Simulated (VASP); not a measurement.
BaAlGeH, 4 atoms in the cell. Symmetry: P3m1, No. 156, trigonal system. The conventional cell has a = 4.307 Å, b = 4.307 Å, c = 5.068 Å, α = 90.00°, β = 90.00°, γ = 120.00°. Ba (site symmetry 3m) has 3 H at 2.56 Å and 3 Ge at 3.39 Å and 3 Al at 3.41 Å within 3.5 Å. Al (site symmetry 3m) has 1 H at 1.74 Å within 2.3 Å. Within 3.4 Å of Ge (site symmetry 3m) lie 3 Al at 2.52 Å and 3 H at 3.30 Å and 3 Ba at 3.39 Å. H (site symmetry 3m) has 1 Al at 1.74 Å within 2.3 Å. 

| Item | Value |
| --- | --- |
| Program | VASP 6.6.1 |
| Task | single point |
| Functional | PBEsol |
| Potentials or basis | VASP PAW PBE potentials, release 64 (Ba_sv, Al, Ge_d, H) |
| Cutoff | 500 eV |
| k mesh | 6 × 6 × 4 |
| Occupations | gaussian, width 0.01 eV |
| Spin | no spin polarisation |
| Dipole correction | no |
| Further INCAR settings | ALGO = Normal; EDIFF = 1e-06; NBANDS = 22 |

Potentials or basis: VASP PAW PBE potentials, release 64 (Ba_sv, Al, Ge_d, H).

Run with:

```sh
$ cat potpaw_PBE.64/Ba_sv/POTCAR potpaw_PBE.64/Al/POTCAR potpaw_PBE.64/Ge_d/POTCAR potpaw_PBE.64/H/POTCAR > POTCAR
$ mpirun -np 1 vasp_std > vasp.out
```

Hardware: 1 thread of Intel Xeon 8481C, with other jobs on the host.

**Question.** How long does it take, and how much memory?

**Answer.** Run time: 40 s on 1 thread of Intel Xeon 8481C (shared host), peak memory 0.22 GiB. Counts: scf iterations 12, k points 24.
